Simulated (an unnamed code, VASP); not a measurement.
**C in VASP and in the unnamed code**

The input INCAR:

```
PREC     = Accurate       # precision mode
ENCUT    = 520            # plane-wave cutoff, eV
EDIFF    = 1E-6           # SCF threshold, eV
ISMEAR   = 0              # smearing method
SIGMA    = 0.05           # smearing width, eV
LREAL    = F              # projectors in reciprocal space
LASPH    = T              # aspherical terms in the spheres
NELM     = 100            # most SCF steps
ALGO     = Normal         # electronic algorithm
ISIF     = 2              # what is computed and relaxed
LWAVE    = F              # write WAVECAR
LCHARG   = F              # write CHGCAR
NBANDS   = 26             # bands
```

Contents of KPOINTS:

```
Automatic mesh
0
Gamma
  12 12 4
```

Contents of POSCAR:

```
C
1.0
    2.4896249417      0.0000000000      0.0000000000
   -1.2448124708      2.1560784454      0.0000000000
    0.0000000000      0.0000000000      8.2142660865
C
8
Direct
   -0.0228950148      0.0000000000      0.0929365318
    0.0228950148      0.0000000000      0.5929365318
    0.0228950148      0.0000000000      0.4070634682
   -0.0228950148      0.0000000000      0.9070634682
    0.3143640941      0.6666666667      0.1555443640
    0.6856359059      0.3333333333      0.6555443640
    0.3523025726      0.6666666667      0.3444556360
    0.6476974274      0.3333333333      0.8444556360
```

Input for the unnamed code:

```yaml
crystal:
  lattice:
    - [2.4896249417, 0.0, 0.0]
    - [-1.2448124708, 2.1560784454, 0.0]
    - [0.0, 0.0, 8.2142660865]
  atoms:
    - { symbol: C, position: [-0.0228950148, 0.0, 0.0929365318] }
    - { symbol: C, position: [0.0228950148, 0.0, 0.5929365318] }
    - { symbol: C, position: [0.0228950148, 0.0, 0.4070634682] }
    - { symbol: C, position: [-0.0228950148, 0.0, 0.9070634682] }
    - { symbol: C, position: [0.3143640941, 0.6666666667, 0.155544364] }
    - { symbol: C, position: [0.6856359059, 0.3333333333, 0.655544364] }
    - { symbol: C, position: [0.3523025726, 0.6666666667, 0.344455636] }
    - { symbol: C, position: [0.6476974274, 0.3333333333, 0.844455636] }
basis:
  ecutwfc: 520.0
kpoints:
  mp_grid: { grid: [12, 12, 4] }
hamiltonian:
  xc: lda
  pseudopotentials: { kind: paw, paw: { folder: soft_1 } }
scf:
  occupations: { method: gaussian, width: 0.05 }
output:
  forces: true
  stress: true
  eigenvalues: true
```

Change from the starting cell: mode 4 frozen in at -0.057 Å and mode 5 at +0.000 Å (largest displacements).

Alike in both runs: task single point; functional LDA; k mesh 12 × 12 × 4; occupations gaussian, width 0.05 eV; no spin polarisation.

```csv
,VASP,unnamed code
version,VASP 6.6.1,unnamed code
potentials or method,"VASP PAW LDA potentials, release 64 (C), cutoff 520 eV","scalar-relativistic, plane waves, PAW"
valence electrons in the cell,32,32
```

```csv
,VASP,unnamed code,unnamed code less VASP
gap on the k mesh at the Fermi level (eV),4.59,4.60,+0.012
least direct gap on the mesh (eV),5.33,5.33,+0.002
pressure (GPa),1.7,0.0,-1.71
"traceless stress, the component that is largest in VASP (GPa)",-0.25,-0.25,-0.009
rms of the force components (eV/Å),0.207,0.208,+0.0006
```

LDA's correlation is that of Perdew and Zunger in VASP and of Perdew and Wang (1992) in the unnamed code. Atom by atom the forces differ by 0.004 eV/Å (rms over components).

Cost of the runs:

|  | VASP | unnamed code |
| --- | --- | --- |
| wall time | not given | 17 s |
| run on | 1 core | 2 threads |
| processor | Intel Xeon Platinum 8259CL (Skylake/Cascade Lake) | Arm Neoverse N1 |
| launch command | `mpirun -np 1 vasp_std > vasp.out` | `dft run input.yaml --threads 2 --pin off --max-ram 4096MiB --backend cpu --events-out ev --progress --plain --runs-dir out` |

Each run was timed once on a host shared with other jobs, which can slow it. A time includes anything else that the run computed. The unnamed code was a development build. These times show the scale of the cost.
